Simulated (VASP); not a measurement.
# K16H (a cell with a defect) in VASP: single point with PBEsol

Aim: the single point of K16H (a cell with a defect) with PBEsol.

All numbers are computed with VASP 6.6.1; they aren't measurements. Logs are shortened: lines on timing, memory, paths and dates and some standing lists are left out, and cuts for length are marked.

### Step 1. The cell of the first run

The cell holds a defect, 17 atoms: a = 10.460 Å, b = 10.460 Å, c = 10.460 Å, α = 90.00°, β = 90.00°, γ = 90.00°.

### Step 2. Single point, PBEsol

INCAR reads:

```
ALGO     = Normal         # electronic algorithm
EDIFF    = 1E-6           # SCF threshold, eV
ENCUT    = 400            # plane-wave cutoff, eV
GGA      = PS             # functional
GGA_COMPAT= F            
ISIF     = 2              # what is computed and relaxed
ISMEAR   = 0              # smearing method
LASPH    = T              # aspherical terms in the spheres
LCHARG   = T              # write CHGCAR
LELF     = T              # ELF
LREAL    = F              # projectors in reciprocal space
LVHAR    = T            
LWAVE    = F              # write WAVECAR
NBANDS   = 86             # bands
NELM     = 120            # most SCF steps
PREC     = Accurate       # precision mode
SIGMA    = 0.15           # smearing width, eV
```

KPOINTS reads:

```
k-points
0
Gamma
  2 2 2
```

POSCAR reads:

```
K16H
1.0
   10.4600000000      0.0000000000      0.0000000000
    0.0000000000     10.4600000000      0.0000000000
    0.0000000000      0.0000000000     10.4600000000
K H
16 1
Direct
    0.0002125239      0.0304065966     -0.0294456023
    0.5000176864      0.0025407266     -0.0019423518
    0.0000418738      0.4508664436     -0.0268639579
    0.0000061185      0.0269504780      0.5487494264
    0.2472732314      0.2407858509      0.2622504780
    0.5000058317      0.4923697897      0.0131022945
    0.4999772467     -0.0134767686      0.5080768642
    0.7525130975      0.2407818356      0.2621896750
   -0.0002043021      0.4987425430      0.5018958891
    0.2331007648      0.7575123327      0.2424604207
    0.2511375717      0.2535500000      0.7465351816
    0.4999706501      0.5075553537      0.4938478967
    0.7667651052      0.7575405354      0.2424357553
    0.7480034417      0.2537857553      0.7461797323
    0.2465746654      0.7385994264      0.7603300191
    0.7532134799      0.7386577438      0.7603142447
   -0.0002826004      0.2137375717      0.7875264818
```

Potentials or basis: VASP PAW PBE potentials, release 64 (K_sv, H).

On the command line:

```sh
> cat potpaw_PBE.64/K_sv/POTCAR potpaw_PBE.64/H/POTCAR > POTCAR
> mpirun -np 1 vasp_std > vasp.out
```

OUTCAR:

```text
EDIFF = 1E-6
   ENCUT = 400
   GGA = PS
   ISIF = 2
   ISMEAR = 0
   LASPH = T
   LREAL = F
   NELM = 120
   PREC = Accurate

 ion  position               nearest neighbor table
   1  0.000  0.030  0.971-
   2  0.500  0.003  0.998-
   3  0.000  0.451  0.973-
   4  0.000  0.027  0.549-
   5  0.247  0.241  0.262-
   6  0.500  0.492  0.013-
[... 9 lines left out ...]
  16  0.753  0.739  0.760-
  17  1.000  0.214  0.788-

  LATTYP: Found a simple cubic cell.
 ALAT       =    10.4600000000

  Lattice vectors:

 A1 = (  10.4600000000,   0.0000000000,   0.0000000000)
 A2 = (   0.0000000000,  10.4600000000,   0.0000000000)
 A3 = (   0.0000000000,   0.0000000000,  10.4600000000)

Analysis of symmetry for initial positions (statically):
=====================================================================
 Subroutine PRICEL returns:
 Original cell was already a primitive cell.

 Routine SETGRP: Setting up the symmetry group for a
 simple cubic supercell.

 Subroutine GETGRP returns: Found  1 space group operations
 (whereof  1 operations were pure point group operations)
 out of a pool of 48 trial point group operations.

The static configuration has the point symmetry C_1 .

Analysis of symmetry for dynamics (positions and initial velocities):
=====================================================================
 Subroutine PRICEL returns:
 Original cell was already a primitive cell.

 Routine SETGRP: Setting up the symmetry group for a
 simple cubic supercell.

 Subroutine GETGRP returns: Found  1 space group operations
 (whereof  1 operations were pure point group operations)
 out of a pool of 48 trial point group operations.

The dynamic configuration has the point symmetry C_1 .

 Subroutine INISYM returns: Found  1 space group operations
 (whereof  1 operations are pure point group operations),
 and found     1 'primitive' translations

----------------------------------------------------------------------------------------

                                     Primitive cell

  volume of cell :    1144.4453
[... 100 lines left out ...]
   ENCUT  =  400.0 eV  29.40 Ry    5.42 a.u.  17.06 17.06 17.06*2*pi/ulx,y,z
   NELM   =    120;   NELMIN=  2; NELMDL= -5     # of ELM steps
   EDIFF  = 0.1E-05   stopping-criterion for ELM
   LREAL  =      F    real-space projection
   EDIFFG = 0.1E-04   stopping-criterion for IOM
   NSW    =      0    number of steps for IOM
   IBRION =     -1    ionic relax: 0-MD 1-quasi-New 2-CG
   NFREE  =      0    steps in history (QN), initial steepest desc. (CG)
   ISIF   =      2    stress and relaxation
   ISYM   =      2    0-nonsym 1-usesym 2-fastsym
   POTIM  = 0.5000    time-step for ionic-motion
   TEBEG  =    0.0;   TEEND  =   0.0 temperature during run
   PSTRESS=    0.0 pullay stress
   NELECT =     145.0000    total number of electrons
   NUPDOWN=      -1.0000    fix difference up-down
   EMIN   =  10.00;   EMAX   =-10.00  energy-range for DOS
   EFERMI =   0.00;   METHOD = LEGACY
   ISMEAR =     0;   SIGMA  =   0.15  broadening in eV -4-tet -1-fermi 0-gaus
   EFERMI_NEDOS =   21; number of points for ismear=-14 and -15
   IALGO  =     38    algorithm
   IMIX   =      4    mixing-type and parameters
     AMIX     =   0.40;   BMIX     =  1.00
     AMIX_MAG =   1.60;   BMIX_MAG =  1.00
  volume/ion in A,a.u.               =      67.32       454.30
  Fermi-wavevector in a.u.,A,eV,Ry     =   0.822241  1.553810  9.198631  0.676080
  Thomas-Fermi vector in A             =   1.933541
   LORBIT       =      0    0 simple, 1 ext, 2 COOP (PROOUT), +10 PAW based schemes
   GGA     = PS    functional components
   LHFCALC =     F    Hartree Fock is set to
   AEXX    =    0.0000 exact exchange contribution
   IVDW    =     0    specifies the selected vdW correction
   LEPSILON=     F    determine dielectric tensor
   LRPA    =     F    only Hartree local field effects (RPA)
 non-spin polarized calculation
 Gauss-broadening in eV      SIGMA  =   0.15
  energy-cutoff  :      400.00
  volume of cell :     1144.45
 maximum number of plane-waves:     20840
 NGX is ok and might be reduce to    70
   NGX = 35   NGY = 35   NGZ = 35

 number of electron     144.9999988 magnetization

 Free energy of the ion-electron system (eV)
  ---------------------------------------------------
  ext. energy  EPLUGINS =         0.00000000
  ---------------------------------------------------
  free energy    TOTEN  =       -21.25578224 eV

  energy without entropy =      -21.05324999  energy(sigma->0) =      -21.15451612

 E-fermi :  -0.1860     XC(G=0):  -5.7726

 val. band max:       -0.3832078499   @ k =   0.0000   0.0000   0.0000
 cond. band min:      -0.1707905204   @ k =   0.5000   0.0000   0.5000
 fundamental gap:      0.2124173295
 Fermi energy:        -0.1859513069

 k-point     1 :       0.0000    0.0000    0.0000
  band No.  band energies     occupation
      1     -32.1573      2.00000
      2     -32.1568      2.00000
      3     -32.1356      2.00000
      4     -32.0925      2.00000
      5     -32.0883      2.00000
      6     -32.0870      2.00000
[... 685 lines left out ...]
     83       1.1886      0.00000
     84       1.1913      0.00000
 [bands above 84 left out]

------------------------ aborting loop because EDIFF is reached ----------------------------------------

  FORCE on cell =-STRESS in cart. coord.  units (eV):
  Direction    XX          YY          ZZ          XY          YZ          ZX
  --------------------------------------------------------------------------------------
  -------------------------------------------------------------------------------------
  Total       -0.5953266     -0.7636291     -0.7700619      0.0025872     -0.3212102     -0.0035456
  in kB       -0.8334332     -1.0690500     -1.0780557      0.0036219     -0.4496813     -0.0049636
  external PRESSURE =      -0.9935130 kB  Pullay stress =       0.0000000 kB

 VOLUME and BASIS-vectors are now :
 -----------------------------------------------------------------------------
  energy-cutoff  :      400.00
  volume of cell :     1144.45
      direct lattice vectors                 reciprocal lattice vectors
    10.460000000  0.000000000  0.000000000     0.095602294  0.000000000  0.000000000
     0.000000000 10.460000000  0.000000000     0.000000000  0.095602294  0.000000000
     0.000000000  0.000000000 10.460000000     0.000000000  0.000000000  0.095602294

 POSITION                                       TOTAL-FORCE (eV/Angst)
 -----------------------------------------------------------------------------------
      0.00222      0.31805     10.15200        -0.002488     -0.004563      0.004684
      5.23018      0.02658     10.43968        -0.000601     -0.002153      0.002055
      0.00044      4.71606     10.17900        -0.001800      0.006015      0.003735
      0.00006      0.28190      5.73992        -0.001346     -0.004743     -0.006866
      2.58648      2.51862      2.74314        -0.001277     -0.001322     -0.000712
      5.23006      5.15019      0.13705        -0.000670      0.002193      0.003178
[... 9 lines left out ...]
      7.87861      7.72636      7.95289         0.001238      0.000649      0.000830
     10.45704      2.23569      8.23753        -0.000936      0.003783     -0.001637
 -----------------------------------------------------------------------------------
    total drift:                                0.000064     -0.000099      0.000083

  FREE ENERGIE OF THE ION-ELECTRON SYSTEM (eV)
  ---------------------------------------------------
  free  energy   TOTEN  =       -21.2557822432 eV

  energy  without entropy=      -21.0532499889  energy(sigma->0) =      -21.15451612
```

OSZICAR:

```text
N       E                     dE             d eps       ncg     rms          rms(c)
DAV:   1     0.998769750633E+03    0.99877E+03   -0.54647E+04  1576   0.111E+03
DAV:   2     0.646438157645E+02   -0.93413E+03   -0.92212E+03  1616   0.348E+02
DAV:   3    -0.162762934074E+02   -0.80920E+02   -0.79835E+02  1856   0.753E+01
DAV:   4    -0.220626881272E+02   -0.57864E+01   -0.57677E+01  2272   0.195E+01
DAV:   5    -0.224471299673E+02   -0.38444E+00   -0.38427E+00  1864   0.326E+00    0.914E+00
DAV:   6    -0.214576361541E+02    0.98949E+00   -0.13139E+00  1560   0.176E+00    0.575E+00
DAV:   7    -0.212452651587E+02    0.21237E+00   -0.15397E+00  1730   0.169E+00    0.210E+00
DAV:   8    -0.212559081139E+02   -0.10643E-01   -0.22521E-01  1784   0.871E-01    0.322E-01
DAV:   9    -0.212548697536E+02    0.10384E-02   -0.26402E-02  1712   0.281E-01    0.173E-01
DAV:  10    -0.212556715687E+02   -0.80182E-03   -0.75811E-03  1880   0.118E-01    0.103E-01
DAV:  11    -0.212557948847E+02   -0.12332E-03   -0.33314E-04  1920   0.708E-02    0.440E-02
DAV:  12    -0.212557811565E+02    0.13728E-04   -0.81487E-05  1688   0.330E-02    0.139E-02
DAV:  13    -0.212557823344E+02   -0.11779E-05   -0.15546E-05  1432   0.106E-02    0.628E-03
DAV:  14    -0.212557822432E+02    0.91270E-07   -0.23615E-06  1032   0.472E-03
   1 F= -.21255782E+02 E0= -.21154516E+02  d E =-.202532E+00
```

Run time: 27 min. Hardware: 1 thread of Intel Xeon 8259CL, shared host; peak memory 0.88 GiB.

Results:

| Property | Result |
| --- | --- |
| Free energy | -21.2558 eV |
| Pressure | -0.1 GPa |
| Largest force | 0.013 eV/Å |
| Band gap on the k mesh | zero (an odd number of electrons rules out a gap without spin polarisation) |

Forces in eV/Å, atoms in the order of the input:
```
K   -0.002 -0.005  0.005
K   -0.001 -0.002  0.002
K   -0.002  0.006  0.004
K   -0.001 -0.005 -0.007
K   -0.001 -0.001 -0.001
K   -0.001  0.002  0.003
K   -0.001 -0.003 -0.002
K    0.002 -0.002 -0.001
K    0.000 -0.003  0.004
K   -0.005  0.001 -0.001
K    0.013  0.002 -0.002
K   -0.001  0.003 -0.004
K    0.005  0.001 -0.001
K   -0.006  0.000  0.001
K    0.000  0.000  0.000
K    0.001  0.001  0.001
H   -0.001  0.004 -0.002
```

Levels at points of the mesh, in eV from the Fermi level:
```csv
k point,band 70,band 71,band 72,band 73,band 74,band 75
"(0.00, 0.00, 0.00)",-0.61,-0.57,-0.20,0.52,0.53,0.54
"(0.50, 0.00, 0.00)",-0.28,-0.28,-0.28,-0.26,-0.25,0.16
"(0.00, 0.50, 0.00)",-0.28,-0.27,-0.27,-0.25,-0.24,0.24
"(0.00, 0.00, 0.50)",-0.28,-0.27,-0.26,-0.25,-0.24,0.24
"(0.50, 0.50, 0.00)",0.02,0.05,0.05,0.06,0.07,0.07
"(0.00, 0.50, 0.50)",0.02,0.05,0.05,0.05,0.06,0.10
"(0.50, 0.00, 0.50)",0.02,0.05,0.05,0.06,0.07,0.07
"(0.50, 0.50, 0.50)",-0.97,-0.94,-0.90,-0.20,1.29,1.31
```

Caveat: the PAW data sets were made with another functional, which shifts forces and pressure a little.

The gap in the log of VASP goes by the Fermi energy; the results here count the filled bands.